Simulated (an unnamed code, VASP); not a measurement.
**Two plane-wave programs on P2C2O**

```
CELL_PARAMETERS angstrom
2.96037 0.00000 0.00000
0.14037 4.82209 0.00000
0.39680 1.76063 6.80731
ATOMIC_POSITIONS crystal
P 0.96711 0.32870 0.61395
P 0.40192 0.75107 0.80423
P 0.52862 0.22328 0.30741
P 0.10153 0.75069 0.19600
C 0.01403 0.39343 0.37571
C 0.57413 0.89497 0.27756
C 0.47125 0.12262 0.65846
C 0.93210 0.60789 0.72283
O 0.05677 0.91614 0.96632
O 0.45253 0.51123 0.07754
```

Change from the starting cell: the structure that the rattled cell fell into.

Alike in both runs: task single point; functional PBE; dispersion D3(BJ); k mesh 6 × 4 × 4; occupations gaussian, width 0.1 eV; no spin polarisation.

```csv
,VASP,unnamed code
version,VASP 6.6.1,unnamed code
potentials or method,"VASP PAW PBE potentials, release 64 (P, C, O)","scalar-relativistic, plane waves, PAW"
plane-wave cutoff (eV),520,420
valence electrons in the cell,48,48
```

VASP gave:

| Item | Value |
| --- | --- |
| gap on the k mesh at the Fermi level (eV) | 0.28 |
| least direct gap on the mesh (eV) | 0.28 |
| pressure (GPa) | 5.8 |
| traceless stress, the component that is largest in VASP (GPa) | 13.52 |
| rms of the force components (eV/Å) | 1.716 |

Problem. Which values does the unnamed code return?

Solution. gap on the k mesh at the Fermi level (eV): 0.28; least direct gap on the mesh (eV): 0.28; pressure (GPa): 6.5; traceless stress, the component that is largest in VASP (GPa): 13.45; rms of the force components (eV/Å): 1.730.

Atom by atom the forces differ by 0.023 eV/Å (rms over components).

Time and hardware:

|  | VASP | unnamed code |
| --- | --- | --- |
| wall time | not given | 30 s |
| run on | 1 core | 1 thread |
| processor | Intel Xeon 6975P-C (Granite Rapids) | Arm Neoverse N1 |
| launch command | `mpirun -np 1 vasp_std > vasp.out` | `dft run input.yaml --threads 1 --pin off --max-ram 2560MiB --backend cpu --events-out ev --progress --plain --runs-dir out` |

Each run was timed once on a shared host, so it is rough. A run may also have computed things that aren't shown. The unnamed code was a development build. These times show the scale of the cost.
